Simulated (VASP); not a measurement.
The system is Cd.

```
Cd
1.0
     0.00000    2.80781    2.95719
     1.44241    0.00000    2.95719
     1.44241    2.80781    0.00000
Cd
1
Direct
  0.50000 0.50000 0.50000
```

- Program: VASP 6.6.1
- Task: relaxation of cell and atoms
- Functional: PBE
- Potentials or basis: VASP PAW PBE potentials, release 64 (Cd)
- Cutoff: 600 eV
- k mesh: 24 × 24 × 24
- Occupations: gaussian, width 0.1 eV
- Spin: no spin polarisation

At the start: pressure -0.1 GPa; volume 23.95 Å³/atom.

Question: Where does the relaxation end?

Answer: Over 20 steps the energy falls by 7.7 meV/atom and the volume is 23.36 Å³/atom (-2.5 %); space group Fmmm (No. 69, to 0.1 Å) before, I4/mmm (No. 139, to 0.1 Å).

The path:
```csv
step,energy change (eV),largest force (eV/Å),pressure (GPa),volume (Å³)
1,0.0000,0.0000,-0.05,23.95
2,-0.0047,0.0000,-0.50,23.92
3,-0.0057,0.0000,-0.70,23.89
4,-0.0058,0.0000,-0.73,23.89
5,-0.0070,0.0000,-0.03,23.45
6,-0.0070,0.0000,0.03,23.40
7,-0.0070,0.0000,0.06,23.38
8,-0.0071,0.0000,0.04,23.37
9,-0.0073,0.0000,0.07,23.35
10,-0.0073,0.0000,-0.05,23.31
11,-0.0074,0.0000,-0.06,23.34
12,-0.0075,0.0000,0.10,23.31
13,-0.0075,0.0000,0.20,23.27
14,-0.0076,0.0000,0.03,23.31
15,-0.0076,0.0000,0.04,23.32
16,-0.0076,0.0000,-0.03,23.36
17,-0.0076,0.0000,0.06,23.34
18,-0.0076,0.0000,0.02,23.35
19,-0.0077,0.0000,0.04,23.35
20,-0.0077,0.0000,-0.01,23.36
```

Final structure:
```yaml
crystal:
  lattice:
    - [0.00000, 2.81228, 2.81166]
    - [1.47731, 0.00000, 2.81166]
    - [1.47731, 2.81228, 0.00000]
  atoms:
    - { symbol: Cd, position: [0.50000, 0.50000, 0.50000] }
```

The PBE cell relaxation behind this needed 35 min (wall time) on one MPI rank of Intel Xeon 6975P-C (Granite Rapids). Launch command: `mpirun -np 1 vasp_std > vasp.out`. The host was shared, so the time is rough.
